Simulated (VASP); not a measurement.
Here is a VASP 6.6.1 calculation.

The input INCAR:

```
ALGO     = Normal         # electronic algorithm
EDIFF    = 1E-6           # SCF threshold, eV
ENCUT    = 500            # plane-wave cutoff, eV
GGA      = CA             # functional
GGA_COMPAT= F            
ISIF     = 2              # what is computed and relaxed
ISMEAR   = 0              # smearing method
LASPH    = T              # aspherical terms in the spheres
LCHARG   = F              # write CHGCAR
LREAL    = F              # projectors in reciprocal space
LWAVE    = F              # write WAVECAR
NBANDS   = 12             # bands
NELM     = 120            # most SCF steps
PREC     = Accurate       # precision mode
SIGMA    = 0.1            # smearing width, eV
```

Contents of KPOINTS:

```
k-points
0
Gamma
  8 8 8
```

File POSCAR:

```
Au
1.0
    0.0000000000      2.0400000000      2.0400000000
    2.0400000000      0.0000000000      2.0400000000
    2.0400000000      2.0400000000      0.0000000000
Au
1
Direct
    0.0000000000      0.0000000000      0.0000000000
```

Potentials or basis: VASP PAW LDA potentials, release 64 (Au).

The run is started by

```bash
$ cat potpaw_LDA.64/Au/POTCAR > POTCAR
$ mpirun -np 1 vasp_std > vasp.out
```

(1) Predict the pressure.

(2) Estimate the band gap on the k mesh.

## Answers

(1) -2.9 GPa.

(2) zero (an odd number of electrons rules out a gap without spin polarisation).

Caveat: spin-orbit coupling is left out, which moves the levels of the heavy elements.

Cost: the LDA single point behind this needed 7.7 s (wall time) on one MPI rank of AMD EPYC (Zen 3). The host was shared, so the time is rough.
